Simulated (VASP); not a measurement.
# In (Pm-3m) in VASP: notebook, part 2 of 2

VASP 6.6.1.

### Step 4. Single point, r2SCAN

This run uses another cell than the first one, of 27.62 Å³/atom.

The input, POSCAR:

```
In
1.0
    3.0227521509      0.0000000000      0.0000000000
    0.0000000000      3.0227521509      0.0000000000
    0.0000000000      0.0000000000      3.0227521509
In
1
Direct
    0.0000000000      0.0000000000      0.0000000000
```

The input, INCAR.step1:

```
PREC     = Accurate       # precision mode
ENCUT    = 550            # plane-wave cutoff, eV
ISMEAR   = 1              # smearing method
SIGMA    = 0.1            # smearing width, eV
LREAL    = False          # projectors in reciprocal space
LASPH    = True           # aspherical terms in the spheres
NELM     = 120            # most SCF steps
NBANDS   = 12             # bands
GGA      = PE             # functional
ALGO     = Normal         # electronic algorithm
EDIFF    = 1E-5           # SCF threshold, eV
LWAVE    = True           # write WAVECAR
LCHARG   = False          # write CHGCAR
GGA_COMPAT= False
```

The input, INCAR.step2:

```
PREC     = Accurate       # precision mode
ENCUT    = 550            # plane-wave cutoff, eV
EDIFF    = 1E-6           # SCF threshold, eV
ISMEAR   = 1              # smearing method
SIGMA    = 0.1            # smearing width, eV
LREAL    = False          # projectors in reciprocal space
LASPH    = True           # aspherical terms in the spheres
NELM     = 120            # most SCF steps
ALGO     = Normal         # electronic algorithm
ISIF     = 2              # what is computed and relaxed
LWAVE    = False          # write WAVECAR
LCHARG   = True           # write CHGCAR
METAGGA  = R2SCAN         # meta-GGA
LMIXTAU  = True         
LELF     = True           # ELF
LVHAR    = True         
NBANDS   = 12             # bands
ISTART   = 1            
GGA_COMPAT= False
```

The input, KPOINTS:

```
Automatic mesh
0
Gamma
  7 7 7
```

Potentials or basis: VASP PAW PBE potentials, release 64 (In_d).

Started as:

```
$ cat potpaw_PBE.64/In_d/POTCAR > POTCAR
$ cp INCAR.step1 INCAR
$ mpirun -np 1 vasp_std > vasp.out
$ cp INCAR.step2 INCAR
$ mpirun -np 1 vasp_std > vasp.out
```

OUTCAR:

```text
PREC = Accurate
   ENCUT = 550
   EDIFF = 1E-6
   ISMEAR = 1
   LREAL = False
   LASPH = True
   NELM = 120
   ISIF = 2
   METAGGA = R2SCAN
   ISTART = 1

 ion  position               nearest neighbor table
   1  0.000  0.000  0.000-

  LATTYP: Found a simple cubic cell.
 ALAT       =     3.0227521509

  Lattice vectors:

 A1 = (   3.0227521509,   0.0000000000,   0.0000000000)
 A2 = (   0.0000000000,   3.0227521509,   0.0000000000)
 A3 = (   0.0000000000,   0.0000000000,   3.0227521509)

Analysis of symmetry for initial positions (statically):
=====================================================================
 Subroutine PRICEL returns:
 Original cell was already a primitive cell.

 Routine SETGRP: Setting up the symmetry group for a
 simple cubic supercell.

 Subroutine GETGRP returns: Found 48 space group operations
 (whereof 48 operations were pure point group operations)
 out of a pool of 48 trial point group operations.

The static configuration has the point symmetry O_h .

Analysis of symmetry for dynamics (positions and initial velocities):
=====================================================================
 Subroutine PRICEL returns:
 Original cell was already a primitive cell.

 Routine SETGRP: Setting up the symmetry group for a
 simple cubic supercell.

 Subroutine GETGRP returns: Found 48 space group operations
 (whereof 48 operations were pure point group operations)
 out of a pool of 48 trial point group operations.

The dynamic configuration has the point symmetry O_h .

 Subroutine INISYM returns: Found 48 space group operations
 (whereof 48 operations are pure point group operations),
 and found     1 'primitive' translations

----------------------------------------------------------------------------------------

                                     Primitive cell
[... 108 lines left out ...]
   LORBIT       =      0    0 simple, 1 ext, 2 COOP (PROOUT), +10 PAW based schemes
   METAGGA = R2SCAN    functional components
   LHFCALC =     F    Hartree Fock is set to
   AEXX    =    0.0000 exact exchange contribution
   IVDW    =     0    specifies the selected vdW correction
   LEPSILON=     F    determine dielectric tensor
   LRPA    =     F    only Hartree local field effects (RPA)
 non-spin polarized calculation
 Methfessel and Paxton  Order N= 1 SIGMA  =   0.10
  energy-cutoff  :      550.00
  volume of cell :       27.62
 maximum number of plane-waves:       819
 NGX is ok and might be reduce to    24

 number of electron      13.0000012 magnetization

 Free energy of the ion-electron system (eV)
  ---------------------------------------------------
  ext. energy  EPLUGINS =         0.00000000
  ---------------------------------------------------
  free energy    TOTEN  =       -22.53668835 eV

  energy without entropy =      -22.53449185  energy(sigma->0) =      -22.53595618

 E-fermi :   6.6496     XC(G=0): -10.6637

 val. band max:        6.6420078210   @ k =   0.4286   0.2857   0.2857
 cond. band min:       6.6500072129   @ k =   0.4286   0.4286   0.4286
 fundamental gap:      0.0079993919
 Fermi energy:         6.6495977076

 k-point     1 :       0.0000    0.0000    0.0000
  band No.  band energies     occupation
      1      -8.9459      2.00000
      2      -8.9459      2.00000
      3      -8.1231      2.00000
      4      -8.1231      2.00000
      5      -8.1231      2.00000
      6      -2.9715      2.00000
      7      14.5466      0.00000
      8      14.5466      0.00000
      9      14.5466      0.00000
     10      17.7481      0.00000
     11      17.7481      0.00000
     12      19.6016      0.00000
[... 271 lines left out ...]
 k-point    20 :       0.4286    0.4286    0.4286
  band No.  band energies     occupation
      1      -8.6166      2.00000
      2      -8.6102      2.00000
      3      -8.6102      2.00000
      4      -7.9419      2.00000
      5      -7.9419      2.00000
      6       6.6500      0.99307
      7       8.8714      0.00000
      8       8.8714      0.00000
      9      11.4698      0.00000
     10      14.0099      0.00000
     11      14.8323      0.00000
     12      14.8323      0.00000

------------------------ aborting loop because EDIFF is reached ----------------------------------------

  FORCE on cell =-STRESS in cart. coord.  units (eV):
  Direction    XX          YY          ZZ          XY          YZ          ZX
  --------------------------------------------------------------------------------------
  -------------------------------------------------------------------------------------
  Total        0.0096694      0.0096694      0.0096694      0.0000000     -0.0000000      0.0000000
  in kB        0.5609215      0.5609215      0.5609215      0.0000000     -0.0000000      0.0000000
  external PRESSURE =       0.5609215 kB  Pullay stress =       0.0000000 kB

 VOLUME and BASIS-vectors are now :
 -----------------------------------------------------------------------------
  energy-cutoff  :      550.00
  volume of cell :       27.62
      direct lattice vectors                 reciprocal lattice vectors
     3.022752151  0.000000000  0.000000000     0.330824345  0.000000000  0.000000000
     0.000000000  3.022752151  0.000000000     0.000000000  0.330824345  0.000000000
     0.000000000  0.000000000  3.022752151     0.000000000  0.000000000  0.330824345

 POSITION                                       TOTAL-FORCE (eV/Angst)
 -----------------------------------------------------------------------------------
      0.00000      0.00000      0.00000         0.000000      0.000000      0.000000
 -----------------------------------------------------------------------------------
    total drift:                                0.000000     -0.000000      0.000000

  FREE ENERGIE OF THE ION-ELECTRON SYSTEM (eV)
  ---------------------------------------------------
  free  energy   TOTEN  =       -22.5366883473 eV

  energy  without entropy=      -22.5344918494  energy(sigma->0) =      -22.53595618
```

Wall time 23 s (1 thread of Intel Xeon 8481C, shared host); peak memory 0.14 GiB.

What came out:

```
Free energy            : -22.5367 eV
Pressure               : 0.1 GPa
Band gap on the k mesh : zero (an odd number of electrons rules out a gap without spin polarisation)
```

Caveat: the PAW data sets were made with another functional, which shifts forces and pressure a little; spin-orbit coupling is left out, which moves the levels of the heavy elements.

### Step 5. Summary

```tsv
task	cell	gap on the mesh (eV)	pressure (GPa)
relaxation of cell and atoms	relaxed to 10 GPa from a = 3.060 Å, 1 atom	none	10.0
single point	a = 2.925 Å, 1 atom	none	5.1
single point	a = 3.023 Å, 1 atom	none	0.1
```

Alike in all rows: level r2SCAN; potentials or basis VASP PAW PBE potentials, release 64 (In_d); no spin polarisation; k mesh 7 × 7 × 7; cutoff (eV) 550; smearing methfessel-paxton 0.1 eV.

Caveats: the PAW data sets were made with another functional, which shifts forces and pressure a little; spin-orbit coupling is left out, which moves the levels of the heavy elements; the cell is relaxed towards a set pressure, so the run minimises the enthalpy, not the energy (at least some runs); the volume moved by over 15 % at a fixed basis, so the end points are rough (at least some runs); the cell stands under pressure (at least some runs).

Absolute energies hang on the potentials; compare differences alone.

The gap in the log of VASP goes by the Fermi energy; the results here count the filled bands.